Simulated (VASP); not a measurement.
Here is a VASP 6.6.1 calculation.

INCAR

```
ALGO     = Normal         # electronic algorithm
EDIFF    = 1E-6           # SCF threshold, eV
ENCUT    = 520            # plane-wave cutoff, eV
GGA      = CA             # functional
ISIF     = 2              # what is computed and relaxed
ISMEAR   = 0              # smearing method
LASPH    = True           # aspherical terms in the spheres
LCHARG   = False          # write CHGCAR
LREAL    = False          # projectors in reciprocal space
LWAVE    = False          # write WAVECAR
NBANDS   = 21             # bands
NELM     = 100            # most SCF steps
PREC     = Accurate       # precision mode
SIGMA    = 0.15           # smearing width, eV
```

The input KPOINTS:

```
k-points
0
Gamma
  14 14 14
```

The input POSCAR:

```
Ge
1.0
   -2.3964421812      2.5751326368      1.3490186929
    2.4651482443     -2.5898194720      1.5021167695
    2.5315959788      2.7249732696     -1.3759817348
Ge
2
Direct
    0.2501471658      0.7515947243      0.4954039112
    0.4998528342      0.4984052757      0.0045960888
```

Potentials or basis: VASP PAW LDA potentials, release 64 (Ge_d).

The run is started by

```sh
$ cat potpaw_LDA.64/Ge_d/POTCAR > POTCAR
$ mpirun -np 1 vasp_std > vasp.out
```

Task: Predict the band gap on the k mesh.

Result: Zero (bands 14 and 15 overlap by 5.61 eV).

Task: What does it give for the largest force?

Result: 0.289 eV/Å.

Task: Estimate the pressure.

Result: -3.0 GPa.

Stress tensor (GPa, compression positive):
```
 1.82 -2.46 -2.42
-2.46 -7.32  0.50
-2.42  0.50 -3.64
```

Caveat: the cell differs from its parent crystal (atoms moved at random and the cell strained at random); the stress differs along the axes, from -7 to 2 GPa.

Cost: the LDA single point behind this (2 atoms in its input) took 11 min of wall time on one MPI rank of Intel Xeon 8259CL. The host was shared with other jobs, which can slow a run.
